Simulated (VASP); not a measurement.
# Si4C3 (I4/mmm) in VASP: single point with PBE

Aim: the single point of Si4C3 with PBE.

Everything below comes from runs of VASP 6.6.1. Logs are shortened: lines on timing, memory, paths and dates and some standing lists are left out, and cuts for length are marked.

**1. The cell of the first run**

Symmetry: I4/mmm, No. 139, tetragonal system. Conventional cell: a = 4.067 Å, b = 4.067 Å, c = 8.478 Å, α = 90.00°, β = 90.00°, γ = 90.00°. Si (site symmetry 4mm) has 5 C at 2.02 to 2.04 Å within 2.7 Å. Si (site symmetry mmm) has 4 C at 2.03 to 2.12 Å within 2.7 Å. Within 2.7 Å of C (site symmetry -4m2) lie 6 Si at 2.04 to 2.12 Å. Within 2.7 Å of C (site symmetry 4/mmm) lie 6 Si at 2.02 to 2.03 Å.

The cell was generated, and may not be a known phase.

**2. Single point, PBE**

File INCAR:

```
SYSTEM = Si4C3
PREC = Accurate
ENCUT = 600
EDIFF = 1E-6
ISMEAR = 0
SIGMA = 0.2
LREAL = .FALSE.
LASPH = .TRUE.
NELM = 120
ALGO = Normal
ISIF = 2
LWAVE = .FALSE.
LCHARG = .FALSE.
GGA = PE
NBANDS = 23
GGA_COMPAT = .FALSE.
```

File KPOINTS:

```
regular mesh
0
G
  5 5 5
  0 0 0
```

File POSCAR:

```
Si4C3
1.0
   -2.0335522966      2.0335522966      4.2390422082
    2.0335522966     -2.0335522966      4.2390422082
    2.0335522966      2.0335522966     -4.2390422082
Si C
4 3
Direct
    0.2621485588      0.2621485588      0.0000000000
    0.5000000000      0.0000000000      0.5000000000
    0.0000000000      0.5000000000      0.5000000000
    0.7378514412      0.7378514412      0.0000000000
    0.7500000000      0.2500000000      0.5000000000
    0.2500000000      0.7500000000      0.5000000000
    0.5000000000      0.5000000000      0.0000000000
```

Potentials or basis: VASP PAW PBE potentials, release 64 (Si, C).

Command:

```console
$ cat potpaw_PBE.64/Si/POTCAR potpaw_PBE.64/C/POTCAR > POTCAR
$ mpirun -np 1 vasp_std > vasp.out
```

OUTCAR:

```text
SYSTEM = Si4C3
   PREC = Accurate
   ENCUT = 600
   EDIFF = 1E-6
   ISMEAR = 0
   LREAL = .FALSE.
   LASPH = .TRUE.
   NELM = 120
   ISIF = 2
   GGA = PE

 ion  position               nearest neighbor table
   1  0.262  0.262  0.000-   7 2.02   6 2.04   5 2.04   6 2.04   5 2.04   2 2.86   3 2.86   2 2.86
                             3 2.86   4 2.88   4 2.88   4 2.88   4 2.88   3 3.01   2 3.01   3 3.01
   2  0.500  0.000  0.500-   7 2.03   7 2.03   5 2.12   6 2.12   4 2.86   4 2.86   1 2.86   1 2.86
                             3 2.88   3 2.88   3 2.88   3 2.88   4 3.01   1 3.01   4 3.01   1 3.01
   3  0.000  0.500  0.500-   7 2.03   7 2.03   5 2.12   6 2.12   4 2.86   4 2.86   1 2.86   1 2.86
                             2 2.88   2 2.88   2 2.88   2 2.88   1 3.01   4 3.01   1 3.01   4 3.01
   4  0.738  0.738  0.000-   7 2.02   5 2.04   6 2.04   5 2.04   6 2.04   3 2.86   2 2.86   2 2.86
                             3 2.86   1 2.88   1 2.88   1 2.88   1 2.88   3 3.01   2 3.01   2 3.01
   5  0.750  0.250  0.500-   1 2.04   4 2.04   1 2.04   4 2.04   3 2.12   2 2.12
   6  0.250  0.750  0.500-   1 2.04   4 2.04   1 2.04   4 2.04   3 2.12   2 2.12
   7  0.500  0.500  0.000-   1 2.02   4 2.02   3 2.03   2 2.03   2 2.03   3 2.03

  LATTYP: Found a body centered tetragonal cell.
 ALAT       =     4.0671045932
 C/A-ratio  =     2.0845503778

  Lattice vectors:

 A1 = (  -2.0335522966,   2.0335522966,   4.2390422082)
 A2 = (   2.0335522966,  -2.0335522966,   4.2390422082)
 A3 = (   2.0335522966,   2.0335522966,  -4.2390422082)

Analysis of symmetry for initial positions (statically):
=====================================================================
 Subroutine PRICEL returns:
 Original cell was already a primitive cell.

 Routine SETGRP: Setting up the symmetry group for a
 body centered tetragonal supercell.

 Subroutine GETGRP returns: Found 16 space group operations
 (whereof 16 operations were pure point group operations)
 out of a pool of 16 trial point group operations.

The static configuration has the point symmetry D_4h.

Analysis of symmetry for dynamics (positions and initial velocities):
=====================================================================
 Subroutine PRICEL returns:
 Original cell was already a primitive cell.

 Routine SETGRP: Setting up the symmetry group for a
 body centered tetragonal supercell.

 Subroutine GETGRP returns: Found 16 space group operations
 (whereof 16 operations were pure point group operations)
 out of a pool of 16 trial point group operations.

The dynamic configuration has the point symmetry D_4h.

 Subroutine INISYM returns: Found 16 space group operations
 (whereof 16 operations are pure point group operations),
 and found     1 'primitive' translations

----------------------------------------------------------------------------------------

                                     Primitive cell

  volume of cell :      70.1194

  direct lattice vectors                    reciprocal lattice vectors
    -2.033552297  2.033552297  4.239042208     0.000000000  0.245875162  0.117951173
     2.033552297 -2.033552297  4.239042208     0.245875162  0.000000000  0.117951173
     2.033552297  2.033552297 -4.239042208     0.245875162  0.245875162  0.000000000

  length of vectors
     5.122513907  5.122513907  5.122513907     0.272703272  0.272703272  0.347719988

  position of ions in fractional coordinates (direct lattice)
     0.262148559  0.262148559  0.000000000
     0.500000000  0.000000000  0.500000000
     0.000000000  0.500000000  0.500000000
     0.737851441  0.737851441  0.000000000
     0.750000000  0.250000000  0.500000000
     0.250000000  0.750000000  0.500000000
     0.500000000  0.500000000  0.000000000

  ion indices of the primitive-cell ions
   primitive index   ion index
                 1           1
                 2           2
                 3           3
                 4           4
                 5           5
                 6           6
                 7           7

----------------------------------------------------------------------------------------

 KPOINTS: regular mesh

Automatic generation of k-mesh.
 Grid dimensions read from file:
 generate k-points for:    5    5    5

 Generating k-lattice:

  Cartesian coordinates                     Fractional coordinates (reciprocal lattice)
     0.000000000  0.049175032  0.023590235     0.200000000 -0.000000000  0.000000000
     0.049175032  0.000000000  0.023590235    -0.000000000  0.200000000  0.000000000
     0.049175032  0.049175032  0.000000000     0.000000000  0.000000000  0.200000000

  Length of vectors
     0.054540654  0.054540654  0.069543998

  Shift w.r.t. Gamma in fractional coordinates (k-lattice)
     0.000000000  0.000000000  0.000000000

 Subroutine IBZKPT returns following result:
 ===========================================

 Found     18 irreducible k-points:

 Following reciprocal coordinates:
            Coordinates               Weight
  0.000000  0.000000  0.000000      1.000000
  0.200000 -0.000000  0.000000      8.000000
  0.400000 -0.000000  0.000000      8.000000
  0.200000  0.200000  0.000000      8.000000
  0.400000  0.200000  0.000000     16.000000
 -0.400000  0.200000 -0.000000     16.000000
[... 10 lines left out ...]
 -0.400000  0.400000  0.400000      4.000000
 -0.400000 -0.400000  0.400000      2.000000
   k-points           NKPTS =     18   k-points in BZ     NKDIM =     18   number of bands    NBANDS=     23
   number of dos      NEDOS =    301   number of ions     NIONS =      7
   total plane-waves  NPLWV =  74088
   dimension x,y,z NGX =    42 NGY =   42 NGZ =   42
   dimension x,y,z NGXF=    84 NGYF=   84 NGZF=   84
   ions per type =               4   3
   NGX,Y,Z   is equivalent  to a cutoff of  13.63, 13.63, 13.63 a.u.
   NGXF,Y,Z  is equivalent  to a cutoff of  27.26, 27.26, 27.26 a.u.
 SYSTEM =  Si4C3
   PREC   = accura    normal or accurate (medium, high low for compatibility)
   ISTART =      0    job   : 0-new  1-cont  2-samecut
   ICHARG =      2    charge: 1-file 2-atom 10-const
   ISPIN  =      1    spin polarized calculation?
   LNONCOLLINEAR =      F non collinear calculations
   LSORBIT =      F    spin-orbit coupling
   LASPH  =      T    aspherical Exc in radial PAW
   ENCUT  =  600.0 eV  44.10 Ry    6.64 a.u.  10.23 10.23 10.23*2*pi/ulx,y,z
   NELM   =    120;   NELMIN=  2; NELMDL= -5     # of ELM steps
   EDIFF  = 0.1E-05   stopping-criterion for ELM
   LREAL  =      F    real-space projection
   EDIFFG = 0.1E-04   stopping-criterion for IOM
   NSW    =      0    number of steps for IOM
   IBRION =     -1    ionic relax: 0-MD 1-quasi-New 2-CG
   NFREE  =      0    steps in history (QN), initial steepest desc. (CG)
   ISIF   =      2    stress and relaxation
   ISYM   =      2    0-nonsym 1-usesym 2-fastsym
   POTIM  = 0.5000    time-step for ionic-motion
   TEBEG  =    0.0;   TEEND  =   0.0 temperature during run
   PSTRESS=    0.0 pullay stress
   NELECT =      28.0000    total number of electrons
   NUPDOWN=      -1.0000    fix difference up-down
   EMIN   =  10.00;   EMAX   =-10.00  energy-range for DOS
   EFERMI =   0.00;   METHOD = LEGACY
   ISMEAR =     0;   SIGMA  =   0.20  broadening in eV -4-tet -1-fermi 0-gaus
   EFERMI_NEDOS =   21; number of points for ismear=-14 and -15
   IALGO  =     38    algorithm
   IMIX   =      4    mixing-type and parameters
     AMIX     =   0.40;   BMIX     =  1.00
     AMIX_MAG =   1.60;   BMIX_MAG =  1.00
  volume/ion in A,a.u.               =      10.02        67.60
  Fermi-wavevector in a.u.,A,eV,Ry     =   1.205539  2.278139 19.773687  1.453325
  Thomas-Fermi vector in A             =   2.341233
   LORBIT       =      0    0 simple, 1 ext, 2 COOP (PROOUT), +10 PAW based schemes
   GGA     = PE    functional components
   LHFCALC =     F    Hartree Fock is set to
   AEXX    =    0.0000 exact exchange contribution
   IVDW    =     0    specifies the selected vdW correction
   LEPSILON=     F    determine dielectric tensor
   LRPA    =     F    only Hartree local field effects (RPA)
 non-spin polarized calculation
 Gauss-broadening in eV      SIGMA  =   0.20
  energy-cutoff  :      600.00
  volume of cell :       70.12
 maximum number of plane-waves:      2353
 NGX is ok and might be reduce to    42

 number of electron      28.0000000 magnetization

 Free energy of the ion-electron system (eV)
  ---------------------------------------------------
  ext. energy  EPLUGINS =         0.00000000
  ---------------------------------------------------
  free energy    TOTEN  =       -43.97932733 eV

  energy without entropy =      -43.96047572  energy(sigma->0) =      -43.96990153

 E-fermi :  11.2821     XC(G=0): -11.9436

 val. band max:       11.1363229694   @ k =  -0.4000  -0.4000   0.2000
 cond. band min:      11.3068600056   @ k =  -0.4000   0.4000   0.2000
 fundamental gap:      0.1705370361
 Fermi energy:        11.2820848080

 k-point     1 :       0.0000    0.0000    0.0000
  band No.  band energies     occupation
      1      -6.6746      2.00000
      2      -1.1170      2.00000
      3       0.0328      2.00000
      4       1.4398      2.00000
      5       3.0378      2.00000
      6       3.0378      2.00000
[... 15 lines left out ...]
     22      19.2495      0.00000
     23      19.2496      0.00000

 k-point     2 :       0.2000   -0.0000    0.0000
  band No.  band energies     occupation
      1      -6.3063      2.00000
      2      -1.5919      2.00000
      3      -0.9046      2.00000
      4       1.6918      2.00000
      5       2.4737      2.00000
      6       3.0819      2.00000
[... 15 lines left out ...]
     22      18.5479      0.00000
     23      19.2359      0.00000
[... 388 lines left out ...]
     22      16.9123      0.00000
     23      17.0180      0.00000

 k-point    18 :      -0.4000   -0.4000    0.4000
  band No.  band energies     occupation
      1      -5.6321      2.00000
      2      -4.0592      2.00000
      3      -0.4155      2.00000
      4       1.9636      2.00000
      5       1.9636      2.00000
      6       3.3254      2.00000
[... 15 lines left out ...]
     22      15.2031      0.00000
     23      15.6139      0.00000

------------------------ aborting loop because EDIFF is reached ----------------------------------------

  FORCE on cell =-STRESS in cart. coord.  units (eV):
  Direction    XX          YY          ZZ          XY          YZ          ZX
  --------------------------------------------------------------------------------------
  -------------------------------------------------------------------------------------
  Total       -0.2349814     -0.2349814     -0.0393225      0.0000000      0.0000000      0.0000000
  in kB       -5.3691510     -5.3691510     -0.8984901      0.0000000      0.0000000      0.0000000
  external PRESSURE =      -3.8789307 kB  Pullay stress =       0.0000000 kB

 VOLUME and BASIS-vectors are now :
 -----------------------------------------------------------------------------
  energy-cutoff  :      600.00
  volume of cell :       70.12
      direct lattice vectors                 reciprocal lattice vectors
    -2.033552297  2.033552297  4.239042208     0.000000000  0.245875162  0.117951173
     2.033552297 -2.033552297  4.239042208     0.245875162  0.000000000  0.117951173
     2.033552297  2.033552297 -4.239042208     0.245875162  0.245875162  0.000000000

 POSITION                                       TOTAL-FORCE (eV/Angst)
 -----------------------------------------------------------------------------------
      0.00000      0.00000      2.22252         0.000000      0.000000      0.021888
      0.00000      2.03355      0.00000        -0.000000     -0.000000      0.000000
      2.03355      0.00000      0.00000        -0.000000     -0.000000      0.000000
      0.00000      0.00000      6.25557        -0.000000     -0.000000     -0.021888
      0.00000      2.03355      2.11952        -0.000000     -0.000000      0.000000
      2.03355      0.00000      2.11952        -0.000000     -0.000000      0.000000
      0.00000      0.00000      4.23904        -0.000000     -0.000000      0.000000
 -----------------------------------------------------------------------------------
    total drift:                               -0.000000      0.000000      0.000000

  FREE ENERGIE OF THE ION-ELECTRON SYSTEM (eV)
  ---------------------------------------------------
  free  energy   TOTEN  =       -43.9793273342 eV

  energy  without entropy=      -43.9604757239  energy(sigma->0) =      -43.96990153
```

Run time: 57 s. Hardware: 1 thread of Intel Xeon (Emerald Rapids), shared host; peak memory 0.24 GiB.

What came out:

| Property | Result |
| --- | --- |
| Free energy | -43.9793 eV |
| Pressure | -0.4 GPa |
| Largest force | 0.022 eV/Å |
| Band gap on the k mesh | zero (bands 14 and 15 overlap by 1.44 eV) |

Forces on the atoms (eV/Å):
```
Si   0.000  0.000  0.022
Si   0.000  0.000  0.000
Si   0.000  0.000  0.000
Si   0.000  0.000 -0.022
C    0.000  0.000  0.000
C    0.000  0.000  0.000
C    0.000  0.000  0.000
```

Stress tensor (GPa, compression positive):
```
-0.54  0.00  0.00
 0.00 -0.54  0.00
 0.00  0.00 -0.09
```

The gap in the log of VASP goes by the Fermi energy; the results here count the filled bands.